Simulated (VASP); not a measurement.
Set up this calculation in VASP 6.6.1, as the native input.

```
Task                   : single point
Functional             : LDA
Potentials or basis    : VASP PAW LDA potentials, release 64 (C)
Cutoff                 : 520 eV
k mesh                 : 18 × 18 × 1
Occupations            : gaussian, width 0.03 eV
Spin                   : no spin polarisation
Dipole correction      : yes
Further INCAR settings : ALGO = Normal; EDIFF = 1e-06; NBANDS = 11; NELMDL = -8
```

The structure of C lies in POSCAR:

```
C
1.0
    2.4444568856      0.0000000000      0.0000000000
   -1.2222284428      2.1169617614      0.0000000000
    0.0000000000      0.0000000000     23.8000000000
C
2
Direct
    0.3333333333      0.6666666667      0.2941176471
    0.6666666667      0.3333333333      0.2941176471
```

The input as run:

INCAR

```
PREC = Accurate ; ENCUT = 520
EDIFF = 1E-6 ; ISMEAR = 0
SIGMA = 0.03 ; LREAL = F
LASPH = T ; NELM = 120
ALGO = Normal ; ISIF = 2
LWAVE = F ; LCHARG = F
LDIPOL = T ; IDIPOL = 3
DIPOL = 0.5 0.5 0.294 ; NBANDS = 11
GGA_COMPAT = F ; NELMDL = -8
```

KPOINTS

```
regular mesh
0
Gamma
  18 18 1
```

Potentials or basis: VASP PAW LDA potentials, release 64 (C).

The run is started by

```bash
$ cat potpaw_LDA.64/C/POTCAR > POTCAR
$ mpirun -np 1 vasp_std > vasp.out
```

Results of the run:

* Band gap on the k mesh: zero (filled and empty bands touch)

Run time: 70 s on 1 thread of Intel(R) Xeon(R) Processor (Emerald Rapids), with other jobs on the host, peak memory 0.2 GiB.
